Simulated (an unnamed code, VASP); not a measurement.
**Two plane-wave programs on O**

INCAR

```
PREC     = Accurate       # precision mode
ENCUT    = 520            # plane-wave cutoff, eV
EDIFF    = 1E-7           # SCF threshold, eV
ISMEAR   = 0              # smearing method
SIGMA    = 0.15           # smearing width, eV
LREAL    = False          # projectors in reciprocal space
LASPH    = True           # aspherical terms in the spheres
NELM     = 60             # most SCF steps
ALGO     = Normal         # electronic algorithm
ISIF     = 2              # what is computed and relaxed
LWAVE    = False          # write WAVECAR
LCHARG   = True           # write CHGCAR
GGA      = CA             # functional
LELF     = True           # ELF
LVHAR    = True         
NBANDS   = 13             # bands
```

The input KPOINTS:

```
Automatic mesh
0
Gamma
  22 22 22
```

File POSCAR:

```
O
1.0
    0.0000000000      1.5725887008      3.7255756156
    1.5624364958      0.0000000000      3.7255756156
    1.5624364958      1.5725887008      0.0000000000
O
2
Direct
    0.0808467867      0.0808467867      0.9191532133
    0.9191532133      0.9191532133      0.0808467867
```

Input for the unnamed code:

```yaml
crystal:
  lattice:
    - [0.0, 1.5725887008, 3.7255756156]
    - [1.5624364958, 0.0, 3.7255756156]
    - [1.5624364958, 1.5725887008, 0.0]
  atoms:
    - { symbol: O, position: [0.0808467867, 0.0808467867, 0.9191532133] }
    - { symbol: O, position: [0.9191532133, 0.9191532133, 0.0808467867] }
basis:
  ecutwfc: 520.0
kpoints:
  mp_grid: { grid: [22, 22, 22] }
hamiltonian:
  xc: lda
scf:
  occupations: { method: gaussian, width: 0.15 }
output:
  forces: true
  stress: true
  eigenvalues: true
```

Change from the starting cell: volume 9.154 Å^3 an atom, stretch along c over the lengths across it, relative to the relaxed cell 1.0410.

Alike in both runs: task single point; functional LDA; k mesh 22 × 22 × 22; occupations gaussian, width 0.15 eV; no spin polarisation.

|  | VASP | unnamed code |
| --- | --- | --- |
| version | VASP 6.6.1 | unnamed code |
| potentials or method | VASP PAW LDA potentials, release 64 (O) | scalar-relativistic, plane waves, PAW |
| plane-wave cutoff (eV) | 520 | 520 |
| valence electrons in the cell | 12 | 12 |

VASP gave:

- gap on the k mesh at the Fermi level (eV): none
- pressure (GPa): 8.7
- traceless stress, the component that is largest in VASP (GPa): 0.36
- rms of the force components (eV/Å): 0.532

Q: What did the unnamed code give for the same quantities?

A: gap on the k mesh at the Fermi level (eV): none; pressure (GPa): 2.8; traceless stress, the component that is largest in VASP (GPa): -11.68; rms of the force components (eV/Å): 0.486.

LDA's correlation is that of Perdew and Zunger in VASP and of Perdew and Wang (1992) in the unnamed code. Atom by atom the forces differ by 1.018 eV/Å (rms over components). A gap of «none» marks a metal or a gap that the smearing closes.

Noted on VASP's run: the standard files for N, O and F lose accuracy on very short bonds; spin is off for a triplet molecule.

Run times:

|  | unnamed code | VASP |
| --- | --- | --- |
| wall time | 15 s | not given |
| run on | 1 thread | 1 core |
| processor | AMD EPYC 7R43 (Zen 3) | Intel Xeon 6975P-C (Granite Rapids) |
| launch command | `dft run input.yaml --threads 1 --pin off --max-ram 2048MiB --backend cpu --events-out ev --progress --plain --runs-dir out` | `mpirun -np 1 vasp_std > vasp.out` |

Each run was timed once on a host shared with other jobs, which can slow it. A run may also have computed things that aren't shown. The unnamed code was a development build. These times show the scale of the cost.
